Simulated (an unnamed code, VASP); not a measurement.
One calculation of KCl, two programs

```
CELL_PARAMETERS angstrom
0.00000 -3.18978 -3.18978
-3.18978 0.00000 -3.18978
3.18978 3.18978 -6.37957
ATOMIC_POSITIONS crystal
K 0.92360 0.11535 0.99412
K 0.61167 0.37290 0.49412
Cl 0.73056 0.75648 0.75648
Cl 0.23056 0.25648 0.25648
```

Change from the starting cell: mode 4 frozen in at -0.497 Å and mode 9 at -0.083 Å (largest displacements).

Alike in both runs: task single point; functional PBE; k mesh 6 × 6 × 6; occupations gaussian, width 0.05 eV; no spin polarisation.

|  | VASP | unnamed code |
| --- | --- | --- |
| version | VASP 6.6.1 | unnamed code |
| potentials or method | VASP PAW PBE potentials, release 64 (K_sv, Cl) | scalar-relativistic, plane waves, PAW |
| plane-wave cutoff (eV) | 520 | 420 |
| valence electrons in the cell | 32 | 32 |

VASP gave:

* gap on the k mesh at the Fermi level (eV): 5.04
* least direct gap on the mesh (eV): 5.04
* pressure (GPa): 1.8
* traceless stress, the component that is largest in VASP (GPa): -1.76
* rms of the force components (eV/Å): 0.382

**Question.** What did the unnamed code give for the same quantities?

**Answer.** gap on the k mesh at the Fermi level (eV): 5.04; least direct gap on the mesh (eV): 5.04; pressure (GPa): 1.7; traceless stress, the component that is largest in VASP (GPa): -1.73; rms of the force components (eV/Å): 0.376.

Atom by atom the forces differ by 0.007 eV/Å (rms over components).

Time and hardware:

|  | VASP | unnamed code |
| --- | --- | --- |
| wall time | not given | 63 s |
| run on | 1 core | 1 thread |
| processor | Intel Xeon 6975P-C (Granite Rapids) | Arm Neoverse N1 |
| launch command | `mpirun -np 1 vasp_std > vasp.out` | `dft run input.yaml --threads 1 --pin off --max-ram 2048MiB --backend cpu --events-out ev --progress --plain --runs-dir out` |

Each time is that of a single run on a shared host, so it is rough. A run may also have computed things that aren't shown. The unnamed code was a development build. These times show the scale of the cost.
